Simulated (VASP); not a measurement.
Wanted: the native input for a VASP 6.6.1 run.

```yaml
Task: relaxation of shape and atoms at fixed volume
Functional: PBE
Potentials_or_basis: VASP PAW PBE potentials, release 64 (Er_3, Br), 4f in core
Cutoff: 500 eV
k_mesh: 6 × 6 × 10
Occupations: gaussian, width 0.1 eV
Spin: no spin polarisation
Dipole_correction: no
Further_INCAR_settings: ALGO = Normal; EDIFF = 1e-07; IBRION = 2; EDIFFG = -0.01; NSW = 50; ISIF = 4
```

The structure of Er4Br lies in POSCAR:

```
Er4Br
1.0
    3.8971498743     -5.1928326937      0.0000000000
    3.8971498743      5.1928326937      0.0000000000
    0.0000000000      0.0000000000      3.4698570902
Er Br
4 1
Direct
    0.7689807313      0.2310192687      0.5000000000
    0.2055855500      0.2055855500      0.0000000000
    0.7944144500      0.7944144500      0.0000000000
    0.2310192687      0.7689807313      0.5000000000
    0.5000000000      0.5000000000      0.5000000000
```

These files were run (other wordings do the same):

INCAR

```
SYSTEM = Er4Br
  PREC = Accurate
  ENCUT = 500
  EDIFF = 1E-7
  ISMEAR = 0
  SIGMA = 0.1
  LREAL = .FALSE.
  LASPH = .TRUE.
  NELM = 200
  ALGO = Normal
  ISIF = 4
  LWAVE = .FALSE.
  LCHARG = .FALSE.
  GGA = PE
  IBRION = 2
  NSW = 50
  EDIFFG = -0.01
  GGA_COMPAT = .FALSE.
  NELMIN = 4
  LMAXMIX = 6
```

KPOINTS

```
regular mesh
0
G
  6 6 10
  0 0 0
```

Potentials or basis: VASP PAW PBE potentials, release 64 (Er_3, Br), 4f in core.

Command:

```bash
$ cat potpaw_PBE.64/Er_3/POTCAR potpaw_PBE.64/Br/POTCAR > POTCAR
$ mpirun -np 1 vasp_std > vasp.out
```

It gave:

```
Energy gained by relaxing    : 0.3 meV/atom
Ionic steps                  : 5
Pressure after relaxing      : 3.5 GPa
Largest force after relaxing : 0.005 eV/Å
Band gap on the k mesh       : zero (an odd number of electrons rules out a gap without spin polarisation)
```

Caveat: spin-orbit coupling is left out, which moves the levels of the heavy elements; the 4f electrons are frozen in the core, so they carry no moment and show no levels; the run has no spin polarisation.

It took 10 min on 1 thread of Intel(R) Xeon(R) Platinum 8375C CPU @ 2.90GHz (Ice Lake) (shared host), peak memory 0.41 GiB.
